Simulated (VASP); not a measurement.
# Sn3O (P6_322) in VASP: electric field gradients with PBEsol

Aim: the electric field gradients of Sn3O with PBEsol.

All numbers are computed with VASP 6.6.1; they aren't measurements. Logs are shortened: lines on timing, memory, paths and dates and some standing lists are left out, and cuts for length are marked.

## Step 1: The cell of the first run

Symmetry: P6_322, No. 182, hexagonal system. Conventional cell: a = 5.775 Å, b = 5.775 Å, c = 5.998 Å, α = 90.00°, β = 90.00°, γ = 120.00°. Sn (site symmetry 2) has 2 O at 2.45 Å within 3.2 Å. O (site symmetry 32) has 6 Sn at 2.45 Å within 3.2 Å.

## Step 2: Electric field gradients, PBEsol

Input file INCAR:

```
PREC = Accurate
ENCUT = 520
EDIFF = 1E-8
ISMEAR = -1
SIGMA = 0.15
LREAL = F
LASPH = T
NELM = 100
ALGO = Normal
ISIF = 2
LWAVE = F
LCHARG = F
GGA = PS
LEFG = T
NBANDS = 58
```

Input file KPOINTS:

```
Automatic mesh
0
Gamma
  6 6 6
```

Input file POSCAR:

```
Sn3O
1.0
    5.7746734306      0.0000000000      0.0000000000
   -2.8873367153      5.0010138895      0.0000000000
    0.0000000000      0.0000000000      5.9979439353
Sn O
6 2
Direct
    0.3298385519      0.0000000000      0.0000000000
    0.3298385519      0.3298385519      0.5000000000
    0.0000000000      0.3298385519      0.0000000000
    0.6701614481      0.0000000000      0.5000000000
    0.6701614481      0.6701614481      0.0000000000
    0.0000000000      0.6701614481      0.5000000000
    0.3333333333      0.6666666667      0.2500000000
    0.6666666667      0.3333333333      0.7500000000
```

Potentials or basis: VASP PAW PBE potentials, release 64 (Sn_d, O).

On the command line:

```console
$ cat potpaw_PBE.64/Sn_d/POTCAR potpaw_PBE.64/O/POTCAR > POTCAR
$ mpirun -np 1 vasp_std > vasp.out
```

OUTCAR:

```text
PREC = Accurate
   ENCUT = 520
   EDIFF = 1E-8
   ISMEAR = -1
   LREAL = F
   LASPH = T
   NELM = 100
   ISIF = 2
   GGA = PS

 ion  position               nearest neighbor table
   1  0.330  0.000  0.000-   7 2.45   8 2.45   3 3.30   5 3.30   5 3.35   3 3.35   3 3.35   5 3.35
                             2 3.55   6 3.55   2 3.55   6 3.55   4 3.59   4 3.59
   2  0.330  0.330  0.500-   8 2.45   7 2.45   4 3.30   6 3.30   4 3.35   6 3.35   6 3.35   4 3.35
                             3 3.55   3 3.55   1 3.55   1 3.55   5 3.59   5 3.59
   3  0.000  0.330  0.000-   8 2.45   7 2.45   1 3.30   5 3.30   1 3.35   5 3.35   5 3.35   1 3.35
                             2 3.55   2 3.55   4 3.55   4 3.55   6 3.59   6 3.59
   4  0.670  0.000  0.500-   8 2.45   7 2.45   2 3.30   6 3.30   2 3.35   6 3.35   2 3.35   6 3.35
                             3 3.55   5 3.55   5 3.55   3 3.55   1 3.59   1 3.59
   5  0.670  0.670  0.000-   7 2.45   8 2.45   1 3.30   3 3.30   1 3.35   3 3.35   3 3.35   1 3.35
                             6 3.55   6 3.55   4 3.55   4 3.55   2 3.59   2 3.59
   6  0.000  0.670  0.500-   7 2.45   8 2.45   4 3.30   2 3.30   4 3.35   2 3.35   2 3.35   4 3.35
                             5 3.55   5 3.55   1 3.55   1 3.55   3 3.59   3 3.59
   7  0.333  0.667  0.250-   6 2.45   1 2.45   4 2.45   3 2.45   5 2.45   2 2.45
   8  0.667  0.333  0.750-   3 2.45   4 2.45   1 2.45   6 2.45   2 2.45   5 2.45

  LATTYP: Found a hexagonal cell.
 ALAT       =     5.7746734306
 C/A-ratio  =     1.0386637456

  Lattice vectors:

 A1 = (   5.7746734306,   0.0000000000,   0.0000000000)
 A2 = (  -2.8873367153,   5.0010138895,   0.0000000000)
 A3 = (   0.0000000000,   0.0000000000,   5.9979439353)

Analysis of symmetry for initial positions (statically):
=====================================================================
 Subroutine PRICEL returns:
 Original cell was already a primitive cell.

 Routine SETGRP: Setting up the symmetry group for a
 hexagonal supercell.

 Subroutine GETGRP returns: Found 12 space group operations
 (whereof  6 operations were pure point group operations)
 out of a pool of 24 trial point group operations.

The static configuration has the point symmetry D_3 .
 The point group associated with its full space group is D_6 .

Analysis of symmetry for dynamics (positions and initial velocities):
=====================================================================
 Subroutine PRICEL returns:
 Original cell was already a primitive cell.

 Routine SETGRP: Setting up the symmetry group for a
 hexagonal supercell.

 Subroutine GETGRP returns: Found 12 space group operations
 (whereof  6 operations were pure point group operations)
 out of a pool of 24 trial point group operations.

The dynamic configuration has the point symmetry D_3 .
 The point group associated with its full space group is D_6 .

 Subroutine INISYM returns: Found 12 space group operations
 (whereof  6 operations are pure point group operations),
 and found     1 'primitive' translations

----------------------------------------------------------------------------------------

                                     Primitive cell

  volume of cell :     173.2160

  direct lattice vectors                    reciprocal lattice vectors
     5.774673431  0.000000000  0.000000000     0.173169966  0.099979726  0.000000000
    -2.887336715  5.001013890  0.000000000     0.000000000  0.199959453  0.000000000
     0.000000000  0.000000000  5.997943935     0.000000000  0.000000000  0.166723799

  length of vectors
     5.774673431  5.774673431  5.997943935     0.199959453  0.199959453  0.166723799

  position of ions in fractional coordinates (direct lattice)
     0.329838552  0.000000000  0.000000000
     0.329838552  0.329838552  0.500000000
     0.000000000  0.329838552  0.000000000
     0.670161448  0.000000000  0.500000000
     0.670161448  0.670161448  0.000000000
     0.000000000  0.670161448  0.500000000
     0.333333333  0.666666667  0.250000000
     0.666666667  0.333333333  0.750000000

  ion indices of the primitive-cell ions
   primitive index   ion index
                 1           1
                 2           2
                 3           3
                 4           4
                 5           5
                 6           6
                 7           7
                 8           8
[... 79 lines left out ...]
   ISYM   =      2    0-nonsym 1-usesym 2-fastsym
   POTIM  = 0.5000    time-step for ionic-motion
   TEBEG  =    0.0;   TEEND  =   0.0 temperature during run
   PSTRESS=    0.0 pullay stress
   NELECT =      96.0000    total number of electrons
   NUPDOWN=      -1.0000    fix difference up-down
   EMIN   =  10.00;   EMAX   =-10.00  energy-range for DOS
   EFERMI =   0.00;   METHOD = LEGACY
   ISMEAR =    -1;   SIGMA  =   0.15  broadening in eV -4-tet -1-fermi 0-gaus
   EFERMI_NEDOS =   21; number of points for ismear=-14 and -15
   IALGO  =     38    algorithm
   IMIX   =      4    mixing-type and parameters
     AMIX     =   0.40;   BMIX     =  1.00
     AMIX_MAG =   1.60;   BMIX_MAG =  1.00
  volume/ion in A,a.u.               =      21.65       146.11
  Fermi-wavevector in a.u.,A,eV,Ry     =   1.344733  2.541176 24.603495  1.808306
  Thomas-Fermi vector in A             =   2.472702
   LORBIT       =      0    0 simple, 1 ext, 2 COOP (PROOUT), +10 PAW based schemes
   GGA     = PS    functional components
   LHFCALC =     F    Hartree Fock is set to
   AEXX    =    0.0000 exact exchange contribution
   IVDW    =     0    specifies the selected vdW correction
   LEPSILON=     F    determine dielectric tensor
   LRPA    =     F    only Hartree local field effects (RPA)
 non-spin polarized calculation
  energy-cutoff  :      520.00
  volume of cell :      173.22
 maximum number of plane-waves:      4708
 NGX is ok and might be reduce to    48
   NGX = 21   NGY = 21   NGZ = 23

 number of electron      96.0000003 magnetization

 Free energy of the ion-electron system (eV)
  ---------------------------------------------------
  ext. energy  EPLUGINS =         0.00000000
  ---------------------------------------------------
  free energy    TOTEN  =       -38.35393522 eV

  energy without entropy =      -38.05297175  energy(sigma->0) =      -38.20345349

 E-fermi :   7.9911     XC(G=0): -10.7314

 val. band max:        7.9824251605   @ k =   0.1667   0.1667   0.3333
 cond. band min:       8.0053819819   @ k =   0.3333   0.3333   0.3333
 fundamental gap:      0.0229568214
 Fermi energy:         7.9911422478

 k-point     1 :       0.0000    0.0000    0.0000
  band No.  band energies     occupation
      1     -13.7191      2.00000
      2     -13.6514      2.00000
      3     -13.5526      2.00000
      4     -13.5405      2.00000
      5     -13.5405      2.00000
      6     -13.5369      2.00000
[... 1453 lines left out ...]
     57      12.0693      0.00000
     58      12.0693      0.00000

 [... further k-points ...]
[... 5 lines left out ...]
  --------------------------------------------------------------------------------------
  -------------------------------------------------------------------------------------
  Total       -0.0295684     -0.0295684     -0.0062979      0.0000000      0.0000000     -0.0000000
  in kB       -0.2734956     -0.2734956     -0.0582529      0.0000000      0.0000000     -0.0000000
  external PRESSURE =      -0.2017480 kB  Pullay stress =       0.0000000 kB

 VOLUME and BASIS-vectors are now :
 -----------------------------------------------------------------------------
  energy-cutoff  :      520.00
  volume of cell :      173.22
      direct lattice vectors                 reciprocal lattice vectors
     5.774673431  0.000000000  0.000000000     0.173169966  0.099979726  0.000000000
    -2.887336715  5.001013890  0.000000000     0.000000000  0.199959453  0.000000000
     0.000000000  0.000000000  5.997943935     0.000000000  0.000000000  0.166723799

 POSITION                                       TOTAL-FORCE (eV/Angst)
 -----------------------------------------------------------------------------------
      1.90471      0.00000      0.00000        -0.007402      0.000000      0.000000
      0.95235      1.64953      2.99897        -0.003701     -0.006410      0.000000
     -0.95235      1.64953      0.00000         0.003701     -0.006410      0.000000
      3.86996      0.00000      2.99897         0.007402      0.000000      0.000000
      1.93498      3.35149      0.00000         0.003701      0.006410      0.000000
     -1.93498      3.35149      2.99897        -0.003701      0.006410      0.000000
     -0.00000      3.33401      1.49949        -0.000000     -0.000000     -0.000000
      2.88734      1.66700      4.49846        -0.000000      0.000000      0.000000
 -----------------------------------------------------------------------------------
    total drift:                               -0.000001      0.000000     -0.000000

  FREE ENERGIE OF THE ION-ELECTRON SYSTEM (eV)
  ---------------------------------------------------
  free  energy   TOTEN  =       -38.3539352157 eV

  energy  without entropy=      -38.0529717549  energy(sigma->0) =      -38.20345349

 Electric field gradients (V/A^2)
---------------------------------------------------------------------
 ion       V_xx      V_yy      V_zz      V_xy      V_xz      V_yz
---------------------------------------------------------------------
   1     -27.520     0.345    27.175     0.000    -0.000  -109.671
   2      -6.621   -20.553    27.174   -12.065    94.978   -54.835
   3      -6.622   -20.553    27.175    12.066    94.978    54.835
   4     -27.520     0.345    27.175     0.000     0.000   109.671
   5      -6.621   -20.553    27.174   -12.065   -94.978    54.835
   6      -6.622   -20.553    27.175    12.066   -94.978   -54.835
   7      -1.100    -1.100     2.199     0.000    -0.000    -0.000
   8      -1.100    -1.100     2.199     0.000     0.000     0.000
---------------------------------------------------------------------

 Electric field gradients after diagonalization (V/A^2)
 (convention: |V_zz| > |V_xx| > |V_yy|)
----------------------------------------------------------------------
 ion       V_xx      V_yy      V_zz     asymmetry (V_yy - V_xx)/ V_zz
----------------------------------------------------------------------
   1     -96.728   -27.520   124.248       0.557
   2     -96.729   -27.519   124.248       0.557
   3     -96.728   -27.520   124.248       0.557
   4     -96.728   -27.520   124.248       0.557
   5     -96.729   -27.519   124.248       0.557
   6     -96.728   -27.520   124.248       0.557
   7      -1.100    -1.099     2.199       0.000
   8      -1.100    -1.099     2.199       0.000
----------------------------------------------------------------------

           NMR quadrupolar parameters

 Cq : quadrupolar parameter    Cq=e*Q*V_zz/h
 eta: asymmetry parameters     (V_yy - V_xx)/ V_zz
 Q  : nuclear electric quadrupole moment in mb (millibarn)
----------------------------------------------------------------------
 ion       Cq(MHz)       eta       Q (mb)
----------------------------------------------------------------------
   1       0.300       0.557       1.000
   2       0.300       0.557       1.000
   3       0.300       0.557       1.000
   4       0.300       0.557       1.000
   5       0.300       0.557       1.000
   6       0.300       0.557       1.000
   7       0.005       0.000       1.000
   8       0.005       0.000       1.000
----------------------------------------------------------------------
```

Run time: 9.1 min. Hardware: 1 thread of Intel Xeon 8259CL, shared host; peak memory 0.43 GiB.

Results:

- Free energy: -38.3539 eV
- Pressure: 0.0 GPa
- Largest force: 0.007 eV/Å
- Band gap on the k mesh: zero (band 48 reaches 8.70 eV, above the bottom of band 49 at 7.35 eV)

Forces in eV/Å, atoms in the order of the input:
```
Sn  -0.007  0.000  0.000
Sn  -0.004 -0.006  0.000
Sn   0.004 -0.006  0.000
Sn   0.007  0.000  0.000
Sn   0.004  0.006  0.000
Sn  -0.004  0.006  0.000
O    0.000  0.000  0.000
O    0.000  0.000  0.000
```

Electric field gradients, principal values (V/Å²):
| atom | least | middle | greatest (by size) |
| --- | --- | --- | --- |
| 1 Sn | -27.520 | -96.728 | 124.248 |
| 2 Sn | -27.519 | -96.729 | 124.248 |
| 3 Sn | -27.520 | -96.728 | 124.248 |
| 4 Sn | -27.520 | -96.728 | 124.248 |
| 5 Sn | -27.519 | -96.729 | 124.248 |
| 6 Sn | -27.520 | -96.728 | 124.248 |
| 7 O | -1.099 | -1.100 | 2.199 |
| 8 O | -1.099 | -1.100 | 2.199 |

Caveat: without QUAD_EFG the Cq values of the log hold for a quadrupole moment of 1 mb, not for the nuclei; the PAW data sets were made with another functional, which shifts forces and pressure a little; spin-orbit coupling is left out, which moves the levels of the heavy elements.
